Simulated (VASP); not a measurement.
Wanted: the native input for a VASP 6.6.1 run.

| Property | Result |
| --- | --- |
| Task | single point |
| Functional | PBE |
| Potentials or basis | VASP PAW PBE potentials, release 64 (B, N, Nb_sv) |
| Cutoff | 520 eV |
| k mesh | 1 × 1 × 1 |
| Occupations | fermi-dirac, width 0.01 eV |
| Spin | collinear spin |
| Fixed moment | 2 μB |
| Dipole correction | no |
| Further INCAR settings | LREAL = Auto; ALGO = Normal; EDIFF = 1e-06; NBANDS = 105 |

The structure of NbB17N18 (a cell with a defect) lies in POSCAR:

```
NbB17N18
1.0
    7.4650312844      0.0000000000      0.0000000000
   -3.7325156422      6.4649067324      0.0000000000
    0.0000000000      0.0000000000      6.4954828762
B N Nb
17 18 1
Direct
    0.1541524664      0.1625065103      0.2470176068
    0.1739255013      0.1686359090      0.7741453624
    0.1546800725      0.4973587326      0.2461282103
    0.1761767021      0.5054420123      0.7355115049
    0.1556301142      0.8300001668      0.2506447274
    0.1752145421      0.8360498191      0.7692382444
    0.4867321395      0.1613402772      0.2539714104
    0.5037514062      0.1639891357      0.7934926585
    0.4867977533      0.4981874819      0.2214741856
    0.4882240082      0.8308051322      0.2441413621
    0.5059144945      0.8348541253      0.7333900628
    0.8218916612      0.1638469070      0.2520099300
    0.8409230920      0.1703308615      0.7494805612
    0.8241052734      0.4987603894      0.2554485486
    0.8468812752      0.5075024624      0.7884620716
    0.8232327064      0.8315641024      0.2440604612
    0.8428771013      0.8378420772      0.7674141314
    0.0637376483      0.2813958565      0.7488746681
    0.2653423690      0.0520157173      0.2525797515
    0.0672750406      0.6142470045      0.7709720282
    0.2647214888      0.3852270496      0.2393535225
    0.0643786420      0.9474035419      0.7627386176
    0.2661702059      0.7193625653      0.2446043759
    0.3893350289      0.2685397680      0.8164678661
    0.5991760996      0.0529533865      0.2537872068
    0.3901839156      0.6200866322      0.6827610654
    0.5987375416      0.3868473997      0.2537315193
    0.3972233571      0.9437378586      0.7716608956
    0.6005294785      0.7207498697      0.2347513539
    0.7287090920      0.2824198312      0.7680183086
    0.9325079094      0.0532877884      0.2473096775
    0.7427933776      0.6220471466      0.8041023326
    0.9325387671      0.3863557210      0.2557346937
    0.7300685904      0.9477755861      0.7434292356
    0.9337578809      0.7203813497      0.2512773518
    0.5327468025      0.4680929372      0.5860757807
```

These files were run (other wordings do the same):

INCAR

```
SYSTEM = NbB17N18
PREC = Accurate ; ENCUT = 520
EDIFF = 1E-6 ; ISMEAR = -1
SIGMA = 0.01 ; LREAL = Auto
LASPH = .True. ; NELM = 200
ALGO = Normal ; ISIF = 2
LWAVE = .False. ; LCHARG = .False.
ISPIN = 2 ; MAGMOM = 0.01 0.01 0.01 0.01 0.01 0 0.01 0.01 0.03 0.01 0.01 0.01 0 0.01 0.01 0.01 0.01 0.01 0 0 0 0 -0.01 0.02 0 -0.01 -0.01 0 0 0 0 0.02 0 0 0 0.62
LORBIT = 11 ; NUPDOWN = 2.0
LMAXMIX = 4 ; GGA = PE
NBANDS = 105 ; GGA_COMPAT = .False.
```

KPOINTS

```
regular mesh
0
Gamma
  1 1 1
  0 0 0
```

Potentials or basis: VASP PAW PBE potentials, release 64 (B, N, Nb_sv).

Command:

```bash
$ cat potpaw_PBE.64/B/POTCAR potpaw_PBE.64/N/POTCAR potpaw_PBE.64/Nb_sv/POTCAR > POTCAR
$ mpirun -np 1 vasp_gam > vasp.out
```

Results of the run:

* Pressure: 11.9 GPa
* Largest force: 1.002 eV/Å
* Net moment: 2.00 μB per cell
* Site moments: B +0.02, +0.03, +0.00, +0.06 (each value once); N +0.01, +0.00, -0.00, -0.01, +0.02 (each value once); Nb +0.99 μB
* Valence electrons inside the program's atomic spheres: B 2.21, 2.22, 2.20, 2.18, 2.23 (each value once); N 4.03, 4.06, 4.04, 3.97, 4.05, 3.98, 4.00 (each value once); Nb 10.79

Caveat: the k points lie up to 0.97 Å⁻¹ apart, too coarse for converged energies, forces and pressures; the moment is held away from its start; the total moment is fixed, so each spin has its own Fermi level and the state may be an excited one.

Run time: 2.8 min on 1 thread of Intel Xeon 8481C, with other jobs on the host, peak memory 0.49 GiB.
